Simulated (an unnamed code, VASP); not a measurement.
**Two plane-wave programs on SnSe2**

File POSCAR:

```
SnSe2
1.0
    3.8110000000      0.0000000000      0.0000000000
   -1.9055000000      3.3004228138      0.0000000000
    0.0000000000      0.0000000000      6.1360000000
Sn Se
1 2
Direct
    0.0000000000      0.0000000000      0.0000000000
    0.3333333333      0.6666666667      0.2490000000
    0.6666666667      0.3333333333      0.7510000000
```

Contents of INCAR.step1:

```
PREC = Accurate ; ENCUT = 550
ISMEAR = 0 ; SIGMA = 0.02
LREAL = False ; LASPH = True
NELM = 120 ; GGA = PE
ALGO = Normal ; EDIFF = 1E-5
LWAVE = True ; LCHARG = False
GGA_COMPAT = False ; IBRION = 2
ISIF = 3 ; EDIFFG = -0.005
NELMIN = 4 ; NSW = 100
```

The input INCAR.step2:

```
PREC = Accurate ; ENCUT = 550
EDIFF = 1E-7 ; ISMEAR = 0
SIGMA = 0.02 ; LREAL = False
LASPH = True ; NELM = 120
ALGO = Normal ; ISIF = 3
LWAVE = False ; LCHARG = False
METAGGA = R2SCAN ; LMIXTAU = True
IBRION = 2 ; NSW = 100
EDIFFG = -0.005 ; ISTART = 1
GGA_COMPAT = False ; NELMIN = 4
```

KPOINTS

```
regular mesh
0
Gamma
  12 12 6
```

Input for the unnamed code:

```yaml
crystal:
  lattice:
    - [3.811, 0.0, 0.0]
    - [-1.9055, 3.3004228138, 0.0]
    - [0.0, 0.0, 6.136]
  atoms:
    - { symbol: Sn, position: [0.0, 0.0, 0.0] }
    - { symbol: Se, position: [0.3333333333, 0.6666666667, 0.249] }
    - { symbol: Se, position: [0.6666666667, 0.3333333333, 0.751] }
basis:
  ecutwfc: 500
kpoints:
  mp_grid: { grid: [12, 12, 6] }
hamiltonian:
  xc: r2scan
scf:
  occupations: { method: gaussian, width: 0.02 }
output:
  forces: true
  stress: true
  eigenvalues: true
relax:
  adjacent_minimum: "off"
  f_tol: 0.005
  max_steps: 80
  cell: { stress_tol: 0.05 }
```

Alike in both runs: task relaxation of cell and atoms; functional r2SCAN; k mesh 12 × 12 × 6; occupations gaussian, width 0.02 eV; no spin polarisation.

```csv
,VASP,unnamed code
version,VASP 6.6.1,unnamed code
potentials or method,"VASP PAW PBE potentials, release 64 (Sn_d, Se)","scalar-relativistic, plane waves, PAW"
plane-wave cutoff (eV),550,500
valence electrons in the cell,26,46
```

|  | VASP | unnamed code | unnamed code less VASP |
| --- | --- | --- | --- |
| gap on the k mesh at the Fermi level, each at its own relaxed structure (eV) | 1.02 | 1.02 | -0.001 |
| relaxed volume (Å³/atom) | 27.74 | 27.79 | +0.048 |
| relaxed length of the cell vector where the two differ most in proportion (Å) | 6.509 | 6.527 | +0.0172 |

VASP's potentials were made for PBE, not for r2SCAN. VASP's potentials hold 26 valence electrons a cell and the unnamed code's 46, so a difference there can come from the potentials and not from the codes.

How long it took:

|  | unnamed code | VASP |
| --- | --- | --- |
| wall time | 214 s | not given |
| run on | 1 thread | 1 core |
| processor | Arm Neoverse V2 | AMD EPYC 9R45 (Zen 5) |
| launch command | `dft run input.yaml --threads 1 --pin off --max-ram 2560MiB --backend cpu --events-out ev --progress --plain --runs-dir out` | `mpirun -np 1 vasp_std > vasp.out` |

Each time is that of a single run on a shared host, so it is rough. The unnamed code's time covers its whole relaxation, of 9 steps. The unnamed code was a development build. These times show the scale of the cost.
